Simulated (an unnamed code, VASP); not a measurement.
**One calculation of CaZnBr4, two programs**

```
Ca Zn Br
1.0
     4.72510   -4.71481    0.00000
     4.72510    4.71481    0.00000
     0.00000    0.00000    4.05542
Ca Zn Br
1 1 4
Direct
  0.50000 0.50000 0.50000
  0.00000 0.00000 0.00000
  0.81733 0.18267 0.50000
  0.28828 0.28828 0.00000
  0.71172 0.71172 0.00000
  0.18267 0.81733 0.50000
```

Change from the starting cell: species swapped into the CaPbI4 type (Cmmm, No. 65).

Alike in both runs: functional PBE; k mesh 4 × 4 × 8; occupations gaussian, width 0.02 eV; no spin polarisation.

The unnamed code relaxed the structure, and its values are those at the end. VASP's run is a single point on that final structure, the one shown.

|  | VASP | unnamed code |
| --- | --- | --- |
| version | VASP 6.6.1 | unnamed code |
| potentials or method | VASP PAW PBE potentials, release 64 (Ca_sv, Zn, Br) | scalar-relativistic, plane waves, PAW |
| plane-wave cutoff (eV) | 500 | 420 |
| valence electrons in the cell | 50 | 50 |

The unnamed code gave:

```
gap on the k mesh at the Fermi level (eV) : 2.10
least direct gap on the mesh (eV)         : 2.10
pressure (GPa)                            : 0.0
rms of the force components (eV/Å)        : 0.003
```

Problem. What did VASP give for the same quantities?

Solution. gap on the k mesh at the Fermi level (eV): 2.10; least direct gap on the mesh (eV): 2.10; pressure (GPa): 0.1; rms of the force components (eV/Å): 0.006.

Time and hardware:

- unnamed code: 60 s of wall time on 1 thread of an AMD EPYC 7B13 (Zen 3), started by `dft run input.yaml --threads 1 --pin off --max-ram 2560MiB --backend cpu --events-out ev --progress --plain --runs-dir out`.

Each time is that of a single run on a host shared with other jobs, which can slow it. The unnamed code's time covers its whole relaxation, of 6 steps. The unnamed code was a development build.
